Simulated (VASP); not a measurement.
# Fe in VASP: single point with PBE

Aim: the single point of Fe with PBE.

Program: VASP 6.6.1. These are calculated values, not measurements. Logs are shortened: lines on timing, memory, paths and dates and some standing lists are left out, and cuts for length are marked.

## 1. The cell of the first run

The cell holds a slab with vacuum, 1 atom: a = 2.550 Å, b = 2.550 Å, c = 12.000 Å, α = 90.00°, β = 90.00°, γ = 90.00°.

## 2. Single point, PBE, non-collinear spin, typed start, spin-orbit coupling

Contents of INCAR:

```
PREC = Accurate ; ENCUT = 520
EDIFF = 1E-6 ; ISMEAR = -1
SIGMA = 0.1 ; LREAL = False
LASPH = True ; NELM = 200
ALGO = Normal ; ISIF = 2
LWAVE = False ; LCHARG = False
MAGMOM = 2.121 0 2.121 ; LORBIT = 11
LSORBIT = True ; GGA_COMPAT = False
LORBMOM = True ; LMAXMIX = 4
GGA = PE ; NBANDS = 19
NELMDL = -8
```

Contents of KPOINTS:

```
Automatic mesh
0
Gamma
  4 4 1
```

Contents of POSCAR:

```
Fe
1.0
    2.5500000000      0.0000000000      0.0000000000
    0.0000000000      2.5500000000      0.0000000000
    0.0000000000      0.0000000000     12.0000000000
Fe
1
Direct
    0.0000000000      0.0000000000      0.5000000000
```

Potentials or basis: VASP PAW PBE potentials, release 64 (Fe).

Started as:

```
$ cat potpaw_PBE.64/Fe/POTCAR > POTCAR
$ mpirun -np 1 vasp_ncl > vasp.out
```

OUTCAR:

```text
PREC = Accurate
   ENCUT = 520
   EDIFF = 1E-6
   ISMEAR = -1
   LREAL = False
   LASPH = True
   NELM = 200
   ISIF = 2
   LORBIT = 11
   LSORBIT = True
   GGA = PE
   NELMDL = -8

 ion  position               nearest neighbor table
   1  0.000  0.000  0.500-

  LATTYP: Found a simple tetragonal cell.
 ALAT       =     2.5500000000
 C/A-ratio  =     4.7058823529

  Lattice vectors:

 A1 = (   2.5500000000,   0.0000000000,   0.0000000000)
 A2 = (   0.0000000000,   2.5500000000,   0.0000000000)
 A3 = (   0.0000000000,   0.0000000000,  12.0000000000)

Analysis of symmetry for initial positions (statically):
=====================================================================
 Subroutine PRICEL returns:
 Original cell was already a primitive cell.

 Routine SETGRP: Setting up the symmetry group for a
 simple tetragonal supercell.

 Subroutine GETGRP returns: Found 16 space group operations
 (whereof 16 operations were pure point group operations)
 out of a pool of 16 trial point group operations.

The static configuration has the point symmetry D_4h.

Analysis of symmetry for dynamics (positions and initial velocities):
=====================================================================
 Subroutine PRICEL returns:
 Original cell was already a primitive cell.

 Routine SETGRP: Setting up the symmetry group for a
 simple tetragonal supercell.

 Subroutine GETGRP returns: Found 16 space group operations
 (whereof 16 operations were pure point group operations)
 out of a pool of 16 trial point group operations.

The dynamic configuration has the point symmetry D_4h.

Analysis of structural, dynamic, and magnetic symmetry:
=====================================================================
 Subroutine PRICEL returns:
 Original cell was already a primitive cell.

 Routine SETGRP: Setting up the symmetry group for a
 simple tetragonal supercell.

 Subroutine GETGRP returns: Found  2 space group operations
 (whereof  2 operations were pure point group operations)
 out of a pool of 16 trial point group operations.

The overall configuration has the point symmetry S_2 .

 Subroutine INISYM returns: Found  2 space group operations
 (whereof  2 operations are pure point group operations),
 and found     1 'primitive' translations

----------------------------------------------------------------------------------------

                                     Primitive cell

  volume of cell :      78.0300

  direct lattice vectors                    reciprocal lattice vectors
     2.550000000  0.000000000  0.000000000     0.392156863  0.000000000  0.000000000
     0.000000000  2.550000000  0.000000000     0.000000000  0.392156863  0.000000000
     0.000000000  0.000000000 12.000000000     0.000000000  0.000000000  0.083333333

  length of vectors
     2.550000000  2.550000000 12.000000000     0.392156863  0.392156863  0.083333333

  position of ions in fractional coordinates (direct lattice)
     0.000000000  0.000000000  0.500000000

  ion indices of the primitive-cell ions
   primitive index   ion index
                 1           1

----------------------------------------------------------------------------------------

 KPOINTS: Automatic mesh

Automatic generation of k-mesh.
 Grid dimensions read from file:
 generate k-points for:    4    4    1

 Generating k-lattice:

  Cartesian coordinates                     Fractional coordinates (reciprocal lattice)
     0.098039216  0.000000000  0.000000000     0.250000000  0.000000000  0.000000000
     0.000000000  0.098039216  0.000000000     0.000000000  0.250000000  0.000000000
     0.000000000  0.000000000  0.083333333     0.000000000  0.000000000  1.000000000

  Length of vectors
     0.098039216  0.098039216  0.083333333

  Shift w.r.t. Gamma in fractional coordinates (k-lattice)
     0.000000000  0.000000000  0.000000000

 Subroutine IBZKPT returns following result:
 ===========================================

 Found     10 irreducible k-points:

 Following reciprocal coordinates:
            Coordinates               Weight
  0.000000  0.000000  0.000000      1.000000
  0.250000  0.000000  0.000000      2.000000
  0.000000  0.250000  0.000000      2.000000
  0.500000  0.000000  0.000000      1.000000
  0.000000  0.500000  0.000000      1.000000
  0.250000  0.250000  0.000000      2.000000
 -0.250000  0.250000  0.000000      2.000000
  0.500000  0.250000  0.000000      2.000000
 -0.250000  0.500000  0.000000      2.000000
  0.500000  0.500000  0.000000      1.000000
   k-points           NKPTS =     10   k-points in BZ     NKDIM =     10   number of bands    NBANDS=     19
   number of dos      NEDOS =    301   number of ions     NIONS =      1
   total plane-waves  NPLWV =  36000
   dimension x,y,z NGX =    20 NGY =   20 NGZ =   90
   dimension x,y,z NGXF=    40 NGYF=   40 NGZF=  180
   ions per type =               1
   NGX,Y,Z   is equivalent  to a cutoff of  13.04, 13.04, 12.47 a.u.
   NGXF,Y,Z  is equivalent  to a cutoff of  26.08, 26.08, 24.94 a.u.
 SYSTEM =  unknown system
   PREC   = accura    normal or accurate (medium, high low for compatibility)
   ISTART =      0    job   : 0-new  1-cont  2-samecut
   ICHARG =      2    charge: 1-file 2-atom 10-const
   ISPIN  =      1    spin polarized calculation?
   LNONCOLLINEAR =      T non collinear calculations
   LSORBIT =      T    spin-orbit coupling
   LASPH  =      T    aspherical Exc in radial PAW
   ENCUT  =  520.0 eV  38.22 Ry    6.18 a.u.   4.74  4.74 22.31*2*pi/ulx,y,z
   NELM   =    200;   NELMIN=  2; NELMDL= -8     # of ELM steps
   EDIFF  = 0.1E-05   stopping-criterion for ELM
   LREAL  =      F    real-space projection
   EDIFFG = 0.1E-04   stopping-criterion for IOM
   NSW    =      0    number of steps for IOM
   IBRION =     -1    ionic relax: 0-MD 1-quasi-New 2-CG
   NFREE  =      0    steps in history (QN), initial steepest desc. (CG)
   ISIF   =      2    stress and relaxation
   ISYM   =      2    0-nonsym 1-usesym 2-fastsym
   POTIM  = 0.5000    time-step for ionic-motion
   TEBEG  =    0.0;   TEEND  =   0.0 temperature during run
   PSTRESS=    0.0 pullay stress
   NELECT =       8.0000    total number of electrons
   NUPDOWN=      -1.0000    fix difference up-down
   EMIN   =  10.00;   EMAX   =-10.00  energy-range for DOS
   EFERMI =   0.00;   METHOD = LEGACY
   ISMEAR =    -1;   SIGMA  =   0.10  broadening in eV -4-tet -1-fermi 0-gaus
   EFERMI_NEDOS =   21; number of points for ismear=-14 and -15
   IALGO  =     38    algorithm
   IMIX   =      4    mixing-type and parameters
     AMIX     =   0.40;   BMIX     =  1.00
     AMIX_MAG =   1.60;   BMIX_MAG =  1.00
  volume/ion in A,a.u.               =      78.03       526.57
  Fermi-wavevector in a.u.,A,eV,Ry     =   0.766216  1.447937  7.987793  0.587086
  Thomas-Fermi vector in A             =   1.866506
   LORBIT       =     11    0 simple, 1 ext, 2 COOP (PROOUT), +10 PAW based schemes
   GGA     = PE    functional components
   LHFCALC =     F    Hartree Fock is set to
   AEXX    =    0.0000 exact exchange contribution
   IVDW    =     0    specifies the selected vdW correction
   LEPSILON=     F    determine dielectric tensor
   LRPA    =     F    only Hartree local field effects (RPA)
  energy-cutoff  :      520.00
  volume of cell :       78.03
 maximum number of plane-waves:      4236
 NGX is ok and might be reduce to    20
   NGX =  9   NGY =  9   NGZ = 45

 number of electron       7.9999997 magnetization       2.2008349     -0.0000008      2.2197220

 number of electron       7.9999997 magnetization       2.2004135      0.0000039      2.2201450

 Free energy of the ion-electron system (eV)
  ---------------------------------------------------
  ext. energy  EPLUGINS =         0.00000000
  ---------------------------------------------------
  free energy    TOTEN  =        -6.28844239 eV

  energy without entropy =       -6.23631631  energy(sigma->0) =       -6.26237935

 E-fermi :  -2.5603     XC(G=0):  -3.6064

 val. band max:       -2.5695594845   @ k =   0.2500   0.2500   0.0000
 cond. band min:      -2.3276184272   @ k =   0.0000   0.0000   0.0000
 fundamental gap:      0.2419410573
 Fermi energy:        -2.5603414359

 k-point     1 :       0.0000    0.0000    0.0000
  band No.  band energies     occupation
      1      -7.8672      1.00000
      2      -7.2327      1.00000
      3      -6.0671      1.00000
      4      -5.5677      1.00000
      5      -4.2524      1.00000
      6      -4.2077      1.00000
[... 11 lines left out ...]
     18       2.7781      0.00000
     19       3.4706      0.00000

 k-point     2 :       0.2500    0.0000    0.0000
  band No.  band energies     occupation
      1      -6.6407      1.00000
      2      -5.7311      1.00000
      3      -5.3045      1.00000
      4      -5.1727      1.00000
      5      -5.1473      1.00000
      6      -4.1756      1.00000
[... 11 lines left out ...]
     18       4.3401      0.00000
     19       4.7896      0.00000

 k-point     3 :       0.0000    0.2500    0.0000
  band No.  band energies     occupation
      1      -6.6409      1.00000
      2      -5.7314      1.00000
      3      -5.3113      1.00000
      4      -5.1717      1.00000
      5      -5.1382      1.00000
      6      -4.1965      1.00000
[... 11 lines left out ...]
     18       4.3401      0.00000
     19       4.7895      0.00000

 k-point     4 :       0.5000    0.0000    0.0000
  band No.  band energies     occupation
      1      -6.0017      1.00000
      2      -5.7623      1.00000
      3      -4.8246      1.00000
      4      -4.5607      1.00000
      5      -4.1099      1.00000
      6      -3.8846      1.00000
[... 99 lines left out ...]
     18       6.7409      0.00000
     19       8.1253      0.00000

 k-point     9 :      -0.2500    0.5000    0.0000
  band No.  band energies     occupation
      1      -5.7434      1.00000
      2      -5.5445      1.00000
      3      -5.0832      1.00000
      4      -4.7708      1.00000
      5      -4.2254      1.00000
      6      -3.3933      0.99976
[... 11 lines left out ...]
     18       6.7409      0.00000
     19       8.1254      0.00000

 k-point    10 :       0.5000    0.5000    0.0000
  band No.  band energies     occupation
      1      -6.4641      1.00000
      2      -5.3385      1.00000
      3      -5.2987      1.00000
      4      -4.7615      1.00000
      5      -4.1320      1.00000
      6      -2.8448      0.94505
[... 11 lines left out ...]
     18       8.5882      0.00000
     19       9.0004      0.00000

------------------------ aborting loop because EDIFF is reached ----------------------------------------

  FORCE on cell =-STRESS in cart. coord.  units (eV):
  Direction    XX          YY          ZZ          XY          YZ          ZX
  --------------------------------------------------------------------------------------
  -------------------------------------------------------------------------------------
  Total       -2.0487319     -2.0496063      0.0006861      0.0001186      0.0000755     -0.0006213
  in kB      -42.0662793    -42.0842337      0.0140867      0.0024345      0.0015493     -0.0127574
  external PRESSURE =     -28.0454755 kB  Pullay stress =       0.0000000 kB

 VOLUME and BASIS-vectors are now :
 -----------------------------------------------------------------------------
  energy-cutoff  :      520.00
  volume of cell :       78.03
      direct lattice vectors                 reciprocal lattice vectors
     2.550000000  0.000000000  0.000000000     0.392156863  0.000000000  0.000000000
     0.000000000  2.550000000  0.000000000     0.000000000  0.392156863  0.000000000
     0.000000000  0.000000000 12.000000000     0.000000000  0.000000000  0.083333333

 POSITION                                       TOTAL-FORCE (eV/Angst)
 -----------------------------------------------------------------------------------
      0.00000      0.00000      6.00000         0.000000      0.000000      0.000000
 -----------------------------------------------------------------------------------
    total drift:                                0.000000      0.000000     -0.000000

  FREE ENERGIE OF THE ION-ELECTRON SYSTEM (eV)
  ---------------------------------------------------
  free  energy   TOTEN  =        -6.2884423897 eV

  energy  without entropy=       -6.2363163091  energy(sigma->0) =       -6.26237935

 orbital moment (x)

 # of ion     p       d       tot
 ----------------------------------------
  1        -0.000   0.062   0.062
 ----------------------------------------
           -0.000   0.062   0.062

 orbital moment (y)

 # of ion     p       d       tot
 ----------------------------------------
  1        -0.000  -0.000  -0.000
 ----------------------------------------
           -0.000  -0.000  -0.000

 orbital moment (z)

 # of ion     p       d       tot
 ----------------------------------------
  1        -0.001   0.072   0.071
 ----------------------------------------
           -0.001   0.072   0.071

 Spin-Orbit-Coupling matrix elements

 Ion:    1  E_soc:     -0.0120233
 l=   1
     0.0000000    -0.0000929    -0.0001545
    -0.0000929     0.0000000    -0.0001028
    -0.0001545    -0.0001028     0.0000000
 l=   2
     0.0000000    -0.0003918     0.0000000    -0.0003118    -0.0013003
    -0.0003918     0.0000000    -0.0011055    -0.0004609    -0.0004326
     0.0000000    -0.0011055     0.0000000    -0.0012831     0.0000000
    -0.0003118    -0.0004609    -0.0012831     0.0000000    -0.0003753
    -0.0013003    -0.0004326     0.0000000    -0.0003753     0.0000000
 l=   3
     0.0000000     0.0000000     0.0000000     0.0000000     0.0000000     0.0000000     0.0000000
     0.0000000     0.0000000     0.0000000     0.0000000     0.0000000     0.0000000     0.0000000
     0.0000000     0.0000000     0.0000000     0.0000000     0.0000000     0.0000000     0.0000000
     0.0000000     0.0000000     0.0000000     0.0000000     0.0000000     0.0000000     0.0000000
     0.0000000     0.0000000     0.0000000     0.0000000     0.0000000     0.0000000     0.0000000
     0.0000000     0.0000000     0.0000000     0.0000000     0.0000000     0.0000000     0.0000000
     0.0000000     0.0000000     0.0000000     0.0000000     0.0000000     0.0000000     0.0000000

 total charge

# of ion       s       p       d       tot
------------------------------------------
    1        0.452   0.196   6.117   6.765

 magnetization (x)

# of ion       s       p       d       tot
------------------------------------------
    1        0.036  -0.005   2.124   2.155

 magnetization (y)

# of ion       s       p       d       tot
------------------------------------------
    1        0.000   0.000   0.000   0.000

 magnetization (z)

# of ion       s       p       d       tot
------------------------------------------
    1        0.036  -0.005   2.144   2.176
```

It took 2.3 min on 1 thread of Intel Xeon 8481C, shared host; peak memory 0.34 GiB.

What came out:

* Free energy: -6.2884 eV
* Net moment: 3.13 μB per cell
* Valence electrons inside the program's atomic spheres: Fe 6.76

Moments on the atoms (μB; x, y, z):
```
Fe  2.15 0.00 2.18
```

Caveat: the k points lie up to 0.62 Å⁻¹ apart; there is no dipole correction, which matters where the two faces differ.
